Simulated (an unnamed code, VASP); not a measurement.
Li2S: VASP beside the unnamed code

```
Li S
1.0
     0.00000    2.82766    2.82766
     2.82766    0.00000    2.82766
     2.82766    2.82766    0.00000
Li S
2 1
Direct
  0.25000 0.25000 0.25000
  0.75000 0.75000 0.75000
  0.00000 0.00000 0.00000
```

Alike in both runs: task relaxation of cell and atoms; functional PBEsol; k mesh 8 × 8 × 8; occupations gaussian, width 0.02 eV; no spin polarisation.

|  | VASP | unnamed code |
| --- | --- | --- |
| version | VASP 6.6.1 | unnamed code |
| potentials or method | VASP PAW PBE potentials, release 64 (Li_sv, S) | scalar-relativistic, plane waves, PAW |
| plane-wave cutoff (eV) | 750 | 420 |
| valence electrons in the cell | 12 | 12 |

The unnamed code gave:

- gap on the k mesh at the Fermi level, each at its own relaxed structure (eV): 3.20
- relaxed volume (Å³/atom): 15.07
- relaxed length of the cell vector where the two differ most in proportion (Å): 3.999

Which values does VASP return?

gap on the k mesh at the Fermi level, each at its own relaxed structure (eV): 3.21; relaxed volume (Å³/atom): 15.07; relaxed length of the cell vector where the two differ most in proportion (Å): 3.999.

VASP's potentials were made for PBE, not for PBEsol.

Noted on VASP's run: the relaxation stopped at its first step, so nothing moved.

Time and hardware:

- unnamed code: 2.1 s of wall time on 1 thread of an Arm Neoverse V1, started by `dft run input.yaml --threads 1 --pin off --max-ram 2560MiB --backend cpu --events-out ev --progress --plain --runs-dir out`.

Each run was timed once on a host shared with other jobs, which can slow it. The unnamed code's time covers its whole relaxation, of 2 steps. The unnamed code was a development build.
